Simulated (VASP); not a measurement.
Write the native input for VASP 6.6.1 that does the following.

* Task: single point
* Functional: PBE
* Potentials or basis: VASP PAW PBE potentials, release 64 (Sr_sv, Ga_d)
* Cutoff: 520 eV
* k mesh: 12 × 12 × 4
* Occupations: gaussian, width 0.1 eV
* Spin: no spin polarisation
* Dipole correction: no
* Further INCAR settings: ALGO = Fast; EDIFF = 1e-07; NBANDS = 30

The structure of Sr3Ga lies in POSCAR:

```
Sr3Ga
1.0
    3.7974247407      0.0000000000      0.0000000000
   -1.8987123704      3.2886662944      0.0000000000
    0.0000000000      0.0000000000     11.7054973812
Sr Ga
3 1
Direct
    0.6666666700      0.3333333300      0.0000000000
    0.0000000000      0.0000000000      0.7424660000
    0.0000000000      0.0000000000      0.2575340000
    0.6666666700      0.3333333300      0.5000000000
```

This cell differs from its parent crystal: Mg replaced by Sr, lengths x 1.178, strained.

These files were run (other wordings do the same):

INCAR

```
SYSTEM = Sr3Ga
PREC     = Accurate       ! precision mode
ENCUT    = 520            ! plane-wave cutoff, eV
EDIFF    = 1E-7           ! SCF threshold, eV
ISMEAR   = 0              ! smearing method
SIGMA    = 0.1            ! smearing width, eV
LREAL    = .FALSE.        ! projectors in reciprocal space
LASPH    = .TRUE.         ! aspherical terms in the spheres
NELM     = 100            ! most SCF steps
ALGO     = Fast           ! electronic algorithm
ISIF     = 2              ! what is computed and relaxed
LWAVE    = .FALSE.        ! write WAVECAR
LCHARG   = .FALSE.        ! write CHGCAR
GGA      = PE             ! functional
NBANDS   = 30             ! bands
```

KPOINTS

```
Automatic mesh
0
G
  12 12 4
  0 0 0
```

Potentials or basis: VASP PAW PBE potentials, release 64 (Sr_sv, Ga_d).

The run is started by

```bash
$ cat potpaw_PBE.64/Sr_sv/POTCAR potpaw_PBE.64/Ga_d/POTCAR > POTCAR
$ mpirun -np 1 vasp_std > vasp.out
```

It gave:

```json
{"Pressure": "3.6 GPa", "Largest force": "1.314 eV/Å", "Band gap on the k mesh": "zero (an odd number of electrons rules out a gap without spin polarisation)"}
```

Caveat: the cell differs from its parent crystal (Mg replaced by Sr, lengths x 1.178, strained); the cell stands under pressure; forces of over 1 eV/Å act on the atoms, so gaps and moduli don't describe the material at rest.

It took 7.1 min on 1 thread of Intel(R) Xeon(R) 6975P-C (Granite Rapids) (shared host), peak memory 0.4 GiB.
